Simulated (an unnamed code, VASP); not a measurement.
Two plane-wave programs on Zn

```
CELL_PARAMETERS angstrom
2.28296 -1.31751 0.01039
2.28296 1.31751 0.01039
-1.56905 0.00000 7.66910
ATOMIC_POSITIONS crystal
Zn 0.00000 0.00000 0.00000
Zn 0.22201 0.22201 0.66548
Zn 0.77799 0.77799 0.33452
```

Alike in both runs: functional PBE; k mesh 18 × 18 × 6; occupations fermi-dirac, width 0.15 eV; no spin polarisation.

The unnamed code relaxed the structure, and its values are those at the end. VASP's run is a single point on that final structure, the one shown.

|  | VASP | unnamed code |
| --- | --- | --- |
| version | VASP 6.6.1 | unnamed code |
| potentials or method | VASP PAW PBE potentials, release 64 (Zn) | scalar-relativistic, plane waves, PAW |
| plane-wave cutoff (eV) | 520 | 420 |
| valence electrons in the cell | 36 | 36 |

The unnamed code gave:

| Quantity | Value |
| --- | --- |
| gap on the k mesh at the Fermi level (eV) | none |
| pressure (GPa) | 0.0 |

Task: What did VASP give for the same quantities?

Result: gap on the k mesh at the Fermi level (eV): none; pressure (GPa): 0.3.

A gap of «none» marks a metal or a gap that the smearing closes.
